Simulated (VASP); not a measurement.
Mn:

```
Mn
1.0
     0.00000    1.86709    1.86709
     1.86709    0.00000    1.86709
     1.86709    1.86709    0.00000
Mn
1
Direct
  0.00000 0.00000 0.00000
```

This isn't the form of Mn at room conditions, which is a 58-atom cubic cell.

| Quantity | Value |
| --- | --- |
| Program | VASP 6.6.1 |
| Task | relaxation of cell and atoms |
| Functional | PBE |
| Potentials or basis | VASP PAW PBE potentials, release 64 (Mn_sv) |
| Cutoff | 680 eV |
| k mesh | 10 × 10 × 10 |
| Occupations | gaussian, width 0.1 eV |
| Spin | collinear spin, ferromagnetic start |
| Starting moments | [0.59] μB |

At the start: pressure -36.0 GPa; volume 13.02 Å³/atom.

How do energy, volume and symmetry change on relaxing?

Over 5 steps the energy falls by 307.7 meV/atom and the volume is 10.71 Å³/atom (-17.7 %); space group Fm-3m (No. 225, to 0.1 Å) before and after; moment 0.00 μB per cell.

Step by step:
```tsv
step	energy change (eV)	largest force (eV/Å)	pressure (GPa)	volume (Å³)
1	0.0000	0.0000	-36.02	13.02
2	0.4973	0.0000	131.32	8.25
3	-0.3059	0.0000	-4.01	10.87
4	-0.3076	0.0000	-1.06	10.76
5	-0.3077	0.0000	0.20	10.71
```

Final structure:
```
Mn
1.0
     0.00000    1.74975    1.74975
     1.74975    0.00000    1.74975
     1.74975    1.74975    0.00000
Mn
1
Cartesian
  0.0000 0.0000 0.0000
```

Caveat: the volume moved by over 15 % at a fixed basis, so the end points are rough; the moments typed at the start vanished in this run.

The PBE cell relaxation behind this took 1.9 min of wall time on one MPI rank of AMD EPYC 7R13 (Zen 3). Launch command: `mpirun -np 1 vasp_std > vasp.out`. The host was shared with other jobs, which can slow a run.
